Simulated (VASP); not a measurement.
Runs of VASP 6.6.1 on BAs. The structure is that of space group F-43m (No. 216), or close to it. The cells are those of the table. 

| task | cell | gap on the mesh (eV) | pressure (GPa) |
| --- | --- | --- | --- |
| relaxation of cell and atoms | relaxed to 35 GPa from a = 3.279 Å, angles 60.0°, 2 atoms | 1.00 | 35.0 |
| single point | a = 3.199 Å, angles 60.0°, 2 atoms | 1.00 | (a) |
| single point | a = 3.279 Å, angles 60.0°, 2 atoms | 1.08 | 19.0 |
| relaxation of cell and atoms | relaxed to 7 GPa from a = 3.401 Å, angles 60.0°, 2 atoms | 1.15 | 7.0 |
| relaxation of cell and atoms | relaxed to 18 GPa from a = 3.346 Å, angles 60.0°, 2 atoms | 1.08 | 18.0 |

Alike in all rows: level PBE; potentials or basis VASP PAW PBE potentials, release 64 (B, As); no spin polarisation; k mesh 10 × 10 × 10; cutoff (eV) 500; smearing gaussian 0.01 eV.

Question: Fill in the values left out.

Answer: (a) 36.4.

Caveats: the cell is relaxed towards a set pressure, so the run minimises the enthalpy, not the energy (at least some runs); the cell stands under pressure (at least some runs).

A k mesh can miss the band edges, and the runs leave out spin-orbit coupling on As.

Wall time of the runs with 2 atoms in the input: PBE single point (2 runs), 10 to 14 s each; PBE cell relaxation (3 runs), 37 to 49 s each. They ran on one MPI rank of Intel Xeon Platinum 8375C (Ice Lake). Launch command: `mpirun -np 1 vasp_std > vasp.out`. Each time covers all that its run computed. The hosts were shared with other jobs, which can slow a run.
